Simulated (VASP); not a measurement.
Write the native input for VASP 6.6.1 that does the following.

```yaml
Task: single point
Functional: PBE
Potentials_or_basis: VASP PAW PBE potentials, release 64 (Tm, I)
Cutoff: 520 eV
k_mesh: 3 × 3 × 4
Occupations: gaussian, width 0.1 eV
Spin: no spin polarisation
Dipole_correction: no
Further_INCAR_settings: ALGO = Normal; EDIFF = 1e-07; NBANDS = 42
```

The structure of Tm2I3 lies in POSCAR:

```
Tm2I3
1.0
    7.3237088900      0.0000000000      0.0000000000
   -3.6618544400      6.3425179400      0.0000000000
    0.0000000000      0.0000000000      4.7692487900
Tm I
2 3
Direct
    0.3333333300      0.6666666700      0.0000000000
    0.6666666700      0.3333333300      0.0000000000
    0.5000000000      0.0000000000      0.0000000000
    0.0000000000      0.5000000000      0.0000000000
    0.5000000000      0.5000000000      0.0000000000
```

The cell was generated, and may not be a known phase.

One way to write it, as run:

INCAR

```
SYSTEM = Tm2I3
ALGO     = Normal         ! electronic algorithm
EDIFF    = 1E-7           ! SCF threshold, eV
ENCUT    = 520            ! plane-wave cutoff, eV
GGA      = PE             ! functional
ISIF     = 2              ! what is computed and relaxed
ISMEAR   = 0              ! smearing method
LASPH    = .True.         ! aspherical terms in the spheres
LCHARG   = .True.         ! write CHGCAR
LELF     = .True.         ! ELF
LREAL    = .False.        ! projectors in reciprocal space
LVHAR    = .True.       
LWAVE    = .False.        ! write WAVECAR
NBANDS   = 42             ! bands
NELM     = 100            ! most SCF steps
PREC     = Accurate       ! precision mode
SIGMA    = 0.1            ! smearing width, eV
```

KPOINTS

```
k-points
0
Gamma
  3 3 4
  0 0 0
```

Potentials or basis: VASP PAW PBE potentials, release 64 (Tm, I).

The run is started by

```sh
$ cat potpaw_PBE.64/Tm/POTCAR potpaw_PBE.64/I/POTCAR > POTCAR
$ mpirun -np 1 vasp_std > vasp.out
```

Results of the run:

The pressure is 57.2 GPa and the band gap on the k mesh is zero (an odd number of electrons rules out a gap without spin polarisation).

Caveat: the stress differs along the axes, from -1 to 86 GPa; spin-orbit coupling is left out, which moves the levels of the heavy elements; an odd number of electrons without spin polarisation forces a metal; a magnetic or distorted state may lie lower; the run has no spin polarisation; semilocal functionals describe open f shells poorly, which spoils levels, moments and volumes.

Run time: 4.7 min on 1 thread of Intel(R) Xeon(R) 6975P-C (Granite Rapids), with other jobs on the host, peak memory 0.35 GiB.
